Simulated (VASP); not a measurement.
Crystal: KI.

```
CELL_PARAMETERS angstrom
0.00000 3.54429 3.54429
3.54429 0.00000 3.54429
3.54429 3.54429 0.00000
ATOMIC_POSITIONS crystal
K 0.00000 0.00000 0.00000
I 0.50000 0.50000 0.50000
```

Base run:

- Program: VASP 6.6.1
- Functional: PBE-based screened hybrid with 5 % exact exchange
- Potentials or basis: VASP PAW PBE potentials, release 64 (K_sv, I)
- Cutoff: 520 eV
- k mesh: 4 × 4 × 4
- Occupations: gaussian, width 0.01 eV
- Spin: no spin polarisation

Its results: band gap on the k mesh 4.09 eV; pressure 0.5 GPa.

Problem. The run is repeated on the same cell with these changes: functional from PBE-based screened hybrid with 5 % exact exchange to PBE-based screened hybrid with 75 % exact exchange; share of exact exchange from 0.05 to 0.75. What comes out?

Solution. Band gap on the k mesh 6.35 eV; pressure -0.1 GPa.

Caveats: the PAW data sets were made with another functional, which shifts forces and pressure a little; spin-orbit coupling is left out, which moves the levels of the heavy elements.

Of two timed runs behind this (inputs of 2 atoms), the shorter took 6.1 min of wall time and the longer 12 min, on one MPI rank of Intel Xeon Platinum 8259CL (Skylake/Cascade Lake). Launch command: `mpirun -np 1 vasp_std > vasp.out`. The hosts were shared, so the times are rough.
